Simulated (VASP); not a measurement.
Wanted: the native input for a VASP 6.6.1 run.

| Property | Result |
| --- | --- |
| Task | single point |
| Functional | r2SCAN |
| Potentials or basis | VASP PAW PBE potentials, release 64 (Zr_sv, O) |
| Cutoff | 660 eV |
| k mesh | 6 × 6 × 8 |
| Occupations | gaussian, width 0.05 eV |
| Spin | no spin polarisation |
| Dipole correction | no |
| Further INCAR settings | ALGO = Normal; EDIFF = 1e-06; NBANDS = 33 |

ZrO2:

```
Zr O
1.0
     4.86765    0.00000    0.00000
     0.00000    4.86765    0.00000
     0.00000    0.00000    3.25703
Zr O
2 4
Direct
  0.00000 0.00000 0.03454
  0.50000 0.50000 0.46546
  0.69424 0.30576 0.98846
  0.19424 0.19424 0.51154
  0.80576 0.80576 0.51154
  0.30576 0.69424 0.98846
```

This cell differs from its parent crystal: atoms displaced along a vibrational mode.

These files were run (other wordings do the same):

POSCAR

```
ZrO2
1.0
    4.8676509969      0.0000000000      0.0000000000
    0.0000000000      4.8676509969      0.0000000000
    0.0000000000      0.0000000000      3.2570304788
Zr O
2 4
Direct
    0.0000000000      0.0000000000      0.0345406654
    0.5000000000      0.5000000000      0.4654593346
    0.6942437748      0.3057562252     -0.0115433211
    0.1942437748      0.1942437748      0.5115433211
    0.8057562252      0.8057562252      0.5115433211
    0.3057562252      0.6942437748     -0.0115433211
```

INCAR.step1

```
SYSTEM = ZrO2
ALGO = Normal
EDIFF = 1E-5
ENCUT = 660
GGA = PE
GGA_COMPAT = .FALSE.
ISMEAR = 0
LASPH = .TRUE.
LCHARG = .FALSE.
LREAL = .FALSE.
LWAVE = .TRUE.
NBANDS = 33
NELM = 120
PREC = Accurate
SIGMA = 0.05
```

INCAR.step2

```
SYSTEM = ZrO2
ALGO = Normal
EDIFF = 1E-6
ENCUT = 660
GGA_COMPAT = .FALSE.
ISIF = 2
ISMEAR = 0
ISTART = 1
LASPH = .TRUE.
LCHARG = .FALSE.
LMIXTAU = .TRUE.
LREAL = .FALSE.
LWAVE = .FALSE.
METAGGA = R2SCAN
NBANDS = 33
NELM = 120
PREC = Accurate
SIGMA = 0.05
```

KPOINTS

```
k-points
0
G
  6 6 8
  0 0 0
```

Potentials or basis: VASP PAW PBE potentials, release 64 (Zr_sv, O).

Command:

```bash
$ cat potpaw_PBE.64/Zr_sv/POTCAR potpaw_PBE.64/O/POTCAR > POTCAR
$ cp INCAR.step1 INCAR
$ mpirun -np 1 vasp_std > vasp.out
$ cp INCAR.step2 INCAR
$ mpirun -np 1 vasp_std > vasp.out
```

Results of the run:

```json
{
 "Pressure": "0.6 GPa",
 "Largest force": "0.640 eV/Å",
 "Band gap on the k mesh": "4.18 eV (least direct gap 4.19 eV)"
}
```

Caveat: the cell differs from its parent crystal (atoms displaced along a vibrational mode); the PAW data sets were made with another functional, which shifts forces and pressure a little.

It took 13 min on 1 thread of Oxide Virtual Turin-like Processor, on a shared host, peak memory 0.28 GiB.
